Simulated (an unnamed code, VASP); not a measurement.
## Two plane-wave programs on Co

```
Co
1.0
     2.54955    0.00000    0.00000
    -1.27477    2.20797    0.00000
     0.00000    0.00000    3.86750
Co
2
Cartesian
  1.2748 0.7360 1.0050
  0.0000 1.4720 2.8625
```

Alike in both runs: task single point; functional PBEsol; k mesh 16 × 16 × 9; occupations fermi-dirac, width 0.15 eV; collinear spin.

```csv
,VASP,unnamed code
version,VASP 6.6.1,unnamed code
potentials or method,"VASP PAW PBE potentials, release 64 (Co), cutoff 600 eV","plane waves, PAW"
valence electrons in the cell,18,34
```

```tsv
	VASP	unnamed code	unnamed code less VASP
net moment per atom (μB)	1.57	1.58	+0.007
size of the moment on the site where the two differ most (μB)	1.58	1.64	+0.060
```

VASP's potentials were made for PBE, not for PBEsol. Site moments also hang on the region over which each program counts them. VASP's potentials hold 18 valence electrons a cell and the unnamed code's 34, so a difference there can come from the potentials and not from the codes.

Run times:

- unnamed code: 22 s of wall time on 1 thread of an Intel Xeon at 2.3 GHz.

Each time is that of a single run on a shared host, so it is rough. A time includes anything else that the run computed. The unnamed code was a development build. These times show the scale of the cost.
